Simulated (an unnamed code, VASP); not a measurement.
Al5Cu: VASP beside the unnamed code

```
Al Cu
1.0
     1.39464   -2.41917   -0.00182
    -4.30981   -2.48973   -0.36190
    -0.88089   -0.50338  -13.58436
Al Cu
10 2
Direct
  0.49986 0.81435 0.35052
  0.99999 0.31435 0.35051
  0.50008 0.90197 0.99765
  0.00015 0.40199 0.99764
  0.49977 0.69709 0.65132
  0.99978 0.19708 0.65135
  0.00042 0.70093 0.17546
  0.50044 0.20092 0.17544
  0.99990 0.79485 0.82369
  0.49976 0.29482 0.82371
  0.99981 0.59083 0.50138
  0.50004 0.09082 0.50135
```

Change from the starting cell: cell x2, atoms moved at random (sigma 0.05 Å) and cell strained at random (1.5 %), then relaxed without symmetry.

Alike in both runs: functional PBE; k mesh 8 × 4 × 2; occupations gaussian, width 0.2 eV; no spin polarisation.

The unnamed code relaxed the structure, and its values are those at the end. VASP's run is a single point on that final structure, the one shown.

|  | VASP | unnamed code |
| --- | --- | --- |
| version | VASP 6.6.1 | unnamed code |
| potentials or method | VASP PAW PBE potentials, release 64 (Al, Cu), cutoff 520 eV | scalar-relativistic, plane waves, PAW |
| valence electrons in the cell | 52 | 68 |

The unnamed code gave:

```
gap on the k mesh at the Fermi level (eV) : none
pressure (GPa)                            : 0.1
rms of the force components (eV/Å)        : 0.002
```

Problem. Which values does VASP return?

Solution. gap on the k mesh at the Fermi level (eV): none; pressure (GPa): 0.1; rms of the force components (eV/Å): 0.006.

A gap of «none» marks a metal or a gap that the smearing closes. The functional is the same, so the differences come from potentials, cutoffs and numerics. VASP's potentials hold 52 valence electrons a cell and the unnamed code's 68, so a difference there can come from the potentials and not from the codes.

Cost of the runs:

- unnamed code: 91 s of wall time on 4 threads of an Arm Neoverse V2, started by `dft run input.yaml --threads 4 --pin off --max-ram 8192MiB --backend cpu --events-out ev --progress --plain --runs-dir out`.

Each run was timed once on a shared host, so it is rough. The unnamed code's time covers its whole relaxation, of 11 steps. The unnamed code was a development build. These times show the scale of the cost.
